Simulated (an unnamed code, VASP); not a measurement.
## One calculation of Hg, two programs

```
Hg
1.0
     3.19548    0.00000    0.00000
    -1.59774    2.76737    0.00000
     0.00000    0.00000    5.21822
Hg
2
Direct
  0.33333 0.66667 0.25000
  0.66667 0.33333 0.75000
```

Alike in both runs: task relaxation of cell and atoms; functional BLYP; k mesh 11 × 11 × 6; occupations fermi-dirac, width 0.1 eV; no spin polarisation.

|  | VASP | unnamed code |
| --- | --- | --- |
| version | VASP 6.6.1 | unnamed code |
| potentials or method | VASP PAW PBE potentials, release 64 (Hg) | plane waves (420 eV) with PAW, scalar-relativistic |
| plane-wave cutoff (eV) | 600 | 420 |
| valence electrons in the cell | 24 | 40 |

The unnamed code gave:

* relaxed volume (Å³/atom): 150.60
* relaxed length of the cell vector where the two differ most in proportion (Å): 6.094

Problem. Estimate VASP's values.

Solution. Relaxed volume (Å³/atom): 48.88; relaxed length of the cell vector where the two differ most in proportion (Å): 4.113.

VASP's potentials were made for PBE, not for BLYP. One of these differences is far larger than is usual between the two programs; its cause wasn't traced. VASP's potentials hold 24 valence electrons a cell and the unnamed code's 40, so a difference there can come from the potentials and not from the codes.

Spin-orbit coupling is off throughout. Noted on VASP's run: the volume moved by over 15 %.
